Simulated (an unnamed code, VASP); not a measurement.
CsCd2 in VASP and in the unnamed code

```
Cs Cd
1.0
     6.68628    0.00000    0.00000
     0.00000    3.12511    3.13445
     0.00000   -3.12511    3.13445
Cs Cd
1 2
Direct
  0.00000 0.54093 0.54093
  0.50000 0.04405 0.54393
  0.50000 0.54393 0.04405
```

Alike in both runs: functional PBE; k mesh 3 × 5 × 5; occupations gaussian, width 0.2 eV; no spin polarisation.

The unnamed code relaxed the structure, and its values are those at the end. VASP's run is a single point on that final structure, the one shown.

|  | VASP | unnamed code |
| --- | --- | --- |
| version | VASP 6.6.1 | unnamed code |
| potentials or method | VASP PAW PBE potentials, release 64 (Cs_sv, Cd) | scalar-relativistic, plane waves, PAW |
| plane-wave cutoff (eV) | 500 | 420 |
| valence electrons in the cell | 33 | 49 |

VASP gave:

* gap on the k mesh at the Fermi level (eV): none
* pressure (GPa): 0.2
* rms of the force components (eV/Å): 0.003

Question: What did the unnamed code give for the same quantities?

Answer: gap on the k mesh at the Fermi level (eV): none; pressure (GPa): 0.1; rms of the force components (eV/Å): 0.003.

A gap of «none» marks a metal or a gap that the smearing closes. VASP's potentials hold 33 valence electrons a cell and the unnamed code's 49, so a difference there can come from the potentials and not from the codes.

Spin-orbit coupling is off throughout.

Cost of the runs:

|  | VASP | unnamed code |
| --- | --- | --- |
| wall time | not given | 213 s |
| run on | 1 core | 1 thread |
| processor | Intel Xeon 8481C | AMD EPYC (Zen 3) |
| launch command | `mpirun -np 1 vasp_std > vasp.out` | `dft run input.yaml --threads 1 --pin off --max-ram 2560MiB --backend cpu --events-out ev --progress --plain --runs-dir out` |

Each run was timed once on a shared host, so it is rough. The unnamed code's time covers its whole relaxation, of 11 steps. The unnamed code was a development build.
